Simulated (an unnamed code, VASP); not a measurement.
One calculation of ScIr, two programs

File INCAR:

```
ALGO     = Normal         # electronic algorithm
EDIFF    = 1E-7           # SCF threshold, eV
ENCUT    = 520            # plane-wave cutoff, eV
ISIF     = 2              # what is computed and relaxed
ISMEAR   = -1             # smearing method
LASPH    = T              # aspherical terms in the spheres
LCHARG   = T              # write CHGCAR
LELF     = T              # ELF
LREAL    = F              # projectors in reciprocal space
LVHAR    = T            
LWAVE    = F              # write WAVECAR
NBANDS   = 17             # bands
NELM     = 60             # most SCF steps
PREC     = Accurate       # precision mode
SIGMA    = 0.05           # smearing width, eV
```

File KPOINTS:

```
k-points
0
Gamma
  9 9 9
```

POSCAR

```
ScIr
1.0
    3.2060000000      0.0000000000      0.0000000000
    0.0000000000      3.2060000000      0.0000000000
    0.0000000000      0.0000000000      3.2060000000
Sc Ir
1 1
Direct
    0.4850000000      0.4850000000      0.4850000000
    0.0150000000      0.0150000000      0.0150000000
```

Input for the unnamed code:

```yaml
crystal:
  lattice:
    - [3.206, 0.0, 0.0]
    - [0.0, 3.206, 0.0]
    - [0.0, 0.0, 3.206]
  atoms:
    - { symbol: Sc, position: [0.485, 0.485, 0.485] }
    - { symbol: Ir, position: [0.015, 0.015, 0.015] }
kpoints:
  mp_grid: { grid: [9, 9, 9] }
scf:
  occupations: { method: fermi_dirac, width: 0.05 }
hamiltonian:
  xc: lda
  pseudopotentials: { kind: paw }
output:
  forces: true
  stress: true
  eigenvalues: true
  populations: true
```

Change from the starting cell: shortest bond scaled by 0.94, PAW files.

Alike in both runs: task single point; functional LDA; k mesh 9 × 9 × 9; occupations fermi-dirac, width 0.05 eV; no spin polarisation.

```csv
,VASP,unnamed code
version,VASP 6.6.1,unnamed code
potentials or method,"VASP PAW LDA potentials, release 64 (Sc_sv, Ir)","PAW with the unnamed code's default frozen-core files, scalar-relativistic"
plane-wave cutoff (eV),520,420
valence electrons in the cell,20,28
```

```tsv
	VASP	unnamed code	unnamed code less VASP
pressure (GPa)	-5.1	-6.0	-0.90
traceless stress, the component that is largest in VASP (GPa)	0.66	0.63	-0.032
rms of the force components (eV/Å)	0.528	0.514	-0.0142
```

LDA's correlation is that of Perdew and Zunger in VASP and of Perdew and Wang (1992) in the unnamed code. Atom by atom the forces differ by 0.014 eV/Å (rms over components). VASP's potentials hold 20 valence electrons a cell and the unnamed code's 28, so a difference there can come from the potentials and not from the codes.

Neither program's run includes spin-orbit coupling.

Run times:

|  | unnamed code | VASP |
| --- | --- | --- |
| wall time | 5.7 s | not given |
| run on | 1 thread | 1 core |
| processor | Arm Neoverse V1 | AMD EPYC 7R13 (Zen 3) |
| launch command | `dft run input.yaml --threads 1 --pin off --max-ram 2048MiB --backend cpu --events-out ev --progress --plain --runs-dir out` | `mpirun -np 1 vasp_std > vasp.out` |

Each time is that of a single run on a shared host, so it is rough. A time includes anything else that the run computed. The unnamed code was a development build.
